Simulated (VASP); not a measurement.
# FeB3 (I4/mmm) in VASP: a series of runs, part 2 of 2

VASP 6.6.1.

## 3. Relaxation of cell and atoms, PBE

Contents of INCAR:

```
SYSTEM = FeB3
PREC = Accurate ; ENCUT = 600
EDIFF = 1E-6 ; ISMEAR = 0
SIGMA = 0.1 ; LREAL = .FALSE.
LASPH = .TRUE. ; NELM = 80
ALGO = Normal ; ISIF = 3
LWAVE = .FALSE. ; LCHARG = .FALSE.
GGA = PE ; IBRION = 2
NSW = 100 ; EDIFFG = -0.01
```

Contents of KPOINTS:

```
regular mesh
0
G
  22 22 22
  0 0 0
```

Contents of POSCAR:

```
FeB3
1.0
   -1.4611887029      1.4611887029      3.1646167413
    1.4611887029     -1.4611887029      3.1646167413
    1.4611887029      1.4611887029     -3.1646167413
Fe B
1 3
Direct
    0.0000000000      0.0000000000      0.0000000000
    0.5000000000      0.5000000000      0.0000000000
    0.2500000000      0.7500000000      0.5000000000
    0.7500000000      0.2500000000      0.5000000000
```

Potentials or basis: VASP PAW PBE potentials, release 64 (Fe, B).

The run is started by

```console
> cat potpaw_PBE.64/Fe/POTCAR potpaw_PBE.64/B/POTCAR > POTCAR
> mpirun -np 1 vasp_std > vasp.out
```

OUTCAR:

```text
SYSTEM = FeB3
   PREC = Accurate
   ENCUT = 600
   EDIFF = 1E-6
   ISMEAR = 0
   LREAL = .FALSE.
   LASPH = .TRUE.
   NELM = 80
   ISIF = 3
   GGA = PE
   IBRION = 2
   NSW = 100
   EDIFFG = -0.01

 ion  position               nearest neighbor table
   1  0.000  0.000  0.000-   2 2.07   2 2.07   2 2.07   2 2.07   4 2.15   3 2.15   4 2.15   3 2.15
                             4 2.15   4 2.15   3 2.15   3 2.15
   2  0.500  0.500  0.000-   1 2.07   1 2.07   1 2.07   1 2.07   4 2.15   3 2.15   4 2.15   4 2.15
                             3 2.15   3 2.15   4 2.15   3 2.15
   3  0.250  0.750  0.500-   4 2.07   4 2.07   4 2.07   4 2.07   2 2.15   1 2.15   2 2.15   2 2.15
                             1 2.15   1 2.15   2 2.15   1 2.15
   4  0.750  0.250  0.500-   3 2.07   3 2.07   3 2.07   3 2.07   2 2.15   1 2.15   2 2.15   1 2.15
                             2 2.15   2 2.15   1 2.15   1 2.15

  LATTYP: Found a body centered tetragonal cell.
 ALAT       =     2.9223774058
 C/A-ratio  =     2.1657823764

  Lattice vectors:

 A1 = (  -1.4611887029,   1.4611887029,   3.1646167413)
 A2 = (   1.4611887029,  -1.4611887029,   3.1646167413)
 A3 = (   1.4611887029,   1.4611887029,  -3.1646167413)

Analysis of symmetry for initial positions (statically):
=====================================================================
 Subroutine PRICEL returns:
 Original cell was already a primitive cell.

 Routine SETGRP: Setting up the symmetry group for a
 body centered tetragonal supercell.

 Subroutine GETGRP returns: Found 16 space group operations
 (whereof 16 operations were pure point group operations)
 out of a pool of 16 trial point group operations.

The static configuration has the point symmetry D_4h.

Analysis of symmetry for dynamics (positions and initial velocities):
=====================================================================
 Subroutine PRICEL returns:
 Original cell was already a primitive cell.

 Routine SETGRP: Setting up the symmetry group for a
 body centered tetragonal supercell.

 Subroutine GETGRP returns: Found 16 space group operations
 (whereof 16 operations were pure point group operations)
 out of a pool of 16 trial point group operations.

The dynamic configuration has the point symmetry D_4h.

 Subroutine INISYM returns: Found 16 space group operations
 (whereof 16 operations are pure point group operations),
 and found     1 'primitive' translations

----------------------------------------------------------------------------------------

                                     Primitive cell

  volume of cell :      27.0267

  direct lattice vectors                    reciprocal lattice vectors
    -1.461188703  1.461188703  3.164616741     0.000000000  0.342187151  0.157997015
     1.461188703 -1.461188703  3.164616741     0.342187151  0.000000000  0.157997015
     1.461188703  1.461188703 -3.164616741     0.342187151  0.342187151  0.000000000

  length of vectors
     3.779542826  3.779542826  3.779542826     0.376901981  0.376901981  0.483925710

  position of ions in fractional coordinates (direct lattice)
     0.000000000  0.000000000  0.000000000
     0.500000000  0.500000000  0.000000000
     0.250000000  0.750000000  0.500000000
     0.750000000  0.250000000  0.500000000

[... 70 lines left out ...]
   ISTART =      0    job   : 0-new  1-cont  2-samecut
   ICHARG =      2    charge: 1-file 2-atom 10-const
   ISPIN  =      1    spin polarized calculation?
   LNONCOLLINEAR =      F non collinear calculations
   LSORBIT =      F    spin-orbit coupling
   LASPH  =      T    aspherical Exc in radial PAW
   ENCUT  =  600.0 eV  44.10 Ry    6.64 a.u.   7.55  7.55  7.55*2*pi/ulx,y,z
   NELM   =     80;   NELMIN=  2; NELMDL= -5     # of ELM steps
   EDIFF  = 0.1E-05   stopping-criterion for ELM
   LREAL  =      F    real-space projection
   EDIFFG = -.1E-01   stopping-criterion for IOM
   NSW    =    100    number of steps for IOM
   IBRION =      2    ionic relax: 0-MD 1-quasi-New 2-CG
   NFREE  =      1    steps in history (QN), initial steepest desc. (CG)
   ISIF   =      3    stress and relaxation
   ISYM   =      2    0-nonsym 1-usesym 2-fastsym
   POTIM  = 0.5000    time-step for ionic-motion
   TEBEG  =    0.0;   TEEND  =   0.0 temperature during run
   PSTRESS=    0.0 pullay stress
   NELECT =      17.0000    total number of electrons
   NUPDOWN=      -1.0000    fix difference up-down
   EMIN   =  10.00;   EMAX   =-10.00  energy-range for DOS
   EFERMI =   0.00;   METHOD = LEGACY
   ISMEAR =     0;   SIGMA  =   0.10  broadening in eV -4-tet -1-fermi 0-gaus
   EFERMI_NEDOS =   21; number of points for ismear=-14 and -15
   IALGO  =     38    algorithm
   IMIX   =      4    mixing-type and parameters
     AMIX     =   0.40;   BMIX     =  1.00
     AMIX_MAG =   1.60;   BMIX_MAG =  1.00
  volume/ion in A,a.u.               =       6.76        45.60
  Fermi-wavevector in a.u.,A,eV,Ry     =   1.402684  2.650689 26.769774  1.967523
  Thomas-Fermi vector in A             =   2.525421
   LORBIT       =      0    0 simple, 1 ext, 2 COOP (PROOUT), +10 PAW based schemes
   GGA     = PE    functional components
   LHFCALC =     F    Hartree Fock is set to
   AEXX    =    0.0000 exact exchange contribution
   IVDW    =     0    specifies the selected vdW correction
   LEPSILON=     F    determine dielectric tensor
   LRPA    =     F    only Hartree local field effects (RPA)
 conjugate gradient relaxation of ions
 non-spin polarized calculation
 Gauss-broadening in eV      SIGMA  =   0.10
  energy-cutoff  :      600.00
  volume of cell :       27.03
 maximum number of plane-waves:       918
   NGX = 15   NGY = 15   NGZ = 15

--------------------------------------- Ionic step        1  -------------------------------------------

 number of electron      17.0000000 magnetization

 Free energy of the ion-electron system (eV)
  ---------------------------------------------------
  ext. energy  EPLUGINS =         0.00000000
  ---------------------------------------------------
  free energy    TOTEN  =       -27.02385022 eV

  energy without entropy =      -27.01626325  energy(sigma->0) =      -27.02005673

------------------------ aborting loop because EDIFF is reached ----------------------------------------

  FORCE on cell =-STRESS in cart. coord.  units (eV):
  Direction    XX          YY          ZZ          XY          YZ          ZX
  --------------------------------------------------------------------------------------
  -------------------------------------------------------------------------------------
  Total        0.0986099      0.0986099      0.0801572      0.0000000     -0.0000000      0.0000000
  in kB        5.8457137      5.8457137      4.7518115      0.0000000     -0.0000000      0.0000000
  external PRESSURE =       5.4810797 kB  Pullay stress =       0.0000000 kB
[... 63 lines left out ...]
--------------------------------------- Ionic step        3  -------------------------------------------

 number of electron      17.0000000 magnetization

 Free energy of the ion-electron system (eV)
  ---------------------------------------------------
  ext. energy  EPLUGINS =         0.00000000
  ---------------------------------------------------
  free energy    TOTEN  =       -27.02392755 eV

  energy without entropy =      -27.01633468  energy(sigma->0) =      -27.02013112

 E-fermi :   9.6468     XC(G=0): -13.4386

 val. band max:        9.6440825003   @ k =  -0.4091   0.4091   0.1364
 cond. band min:       9.6469438985   @ k =  -0.3636   0.1364   0.0909
 fundamental gap:      0.0028613981
 Fermi energy:         9.6467742805

 k-point     1 :       0.0000    0.0000    0.0000
  band No.  band energies     occupation
      1      -6.8724      2.00000
      2       3.5367      2.00000
      3       4.3238      2.00000
      4       4.6585      2.00000
      5       4.6585      2.00000
      6       4.8825      2.00000
      7       8.1671      2.00000
      8      10.0810      0.00000
      9      10.0810      0.00000
     10      11.9261      0.00000
     11      11.9261      0.00000
     12      12.9139      0.00000
[... 331 lines left out ...]
 k-point    24 :      -0.4545    0.0455    0.0000
  band No.  band energies     occupation
      1      -3.3822      2.00000
      2      -1.7626      2.00000
      3       1.8986      2.00000
      4       4.4194      2.00000
      5       4.8588      2.00000
      6       6.4786      2.00000
      7       7.0787      2.00000
      8       9.0247      2.00000
      9      10.3623      0.00000
     10      11.1648      0.00000
     11      12.9020      0.00000
     12      14.5102      0.00000

 [... further k-points ...]

------------------------ aborting loop because EDIFF is reached ----------------------------------------

  FORCE on cell =-STRESS in cart. coord.  units (eV):
  Direction    XX          YY          ZZ          XY          YZ          ZX
  --------------------------------------------------------------------------------------
  -------------------------------------------------------------------------------------
  Total        0.0058085      0.0058085      0.0006046      0.0000000     -0.0000000      0.0000000
  in kB        0.3437578      0.3437578      0.0357818      0.0000000     -0.0000000      0.0000000
  external PRESSURE =       0.2410991 kB  Pullay stress =       0.0000000 kB
[... 19 lines left out ...]
  FREE ENERGIE OF THE ION-ELECTRON SYSTEM (eV)
  ---------------------------------------------------
  free  energy   TOTEN  =       -27.0239275529 eV

  energy  without entropy=      -27.0163346807  energy(sigma->0) =      -27.02013112

 reached required accuracy - stopping structural energy minimisation
```

OSZICAR:

```text
N       E                     dE             d eps       ncg     rms          rms(c)
DAV:   1     0.854409241343E+02    0.85441E+02   -0.87235E+03 20264   0.169E+03
DAV:   2    -0.219638748085E+02   -0.10740E+03   -0.99732E+02 20256   0.308E+02
DAV:   3    -0.300612212525E+02   -0.80973E+01   -0.75642E+01 28576   0.864E+01
[... 20 lines left out ...]
DAV:   1    -0.270242585033E+02   -0.40785E-03   -0.51726E-03 22144   0.160E+00    0.201E-01
DAV:   2    -0.270249582367E+02   -0.69973E-03   -0.77599E-03 31536   0.208E+00    0.275E-01
DAV:   3    -0.270239369160E+02    0.10213E-02   -0.39037E-03 31740   0.144E+00    0.435E-02
DAV:   4    -0.270239276828E+02    0.92332E-05   -0.50033E-05 25556   0.114E-01    0.440E-03
DAV:   5    -0.270239275529E+02    0.12992E-06   -0.92108E-07 16952   0.127E-02
   3 F= -.27023928E+02 E0= -.27020131E+02  d E =-.773347E-04
```

Wall time 6 min (1 thread of Intel Xeon 6975P-C (Granite Rapids), shared host); peak memory 0.49 GiB.

Results:

```
Free energy                           : -27.0239 eV
Relaxed volume                        : 6.77 Å³/atom
Relaxed cell                          : a = 3.782 Å, b = 3.782 Å, c = 3.782 Å, α = 134.51°, β = 134.51°, γ = 66.29°
Space group after relaxing (to 0.1 Å) : I4/mmm (No. 139)
Energy gained by relaxing             : 0.0 meV/atom
Ionic steps                           : 3
Pressure after relaxing               : 0.0 GPa
Band gap on the k mesh                : zero (an odd number of electrons rules out a gap without spin polarisation)
```

Final structure:
```
Fe B
1.0
    -1.46206    1.46206    3.16616
     1.46206   -1.46206    3.16616
     1.46206    1.46206   -3.16616
Fe B
1 3
Cartesian
  0.0000 0.0000 0.0000
  0.0000 0.0000 3.1662
  1.4621 0.0000 1.5831
  0.0000 1.4621 1.5831
```

Caveat: the run has no spin polarisation. Spin polarisation is off, so any magnetic state and its effect on volume and gap are missing.
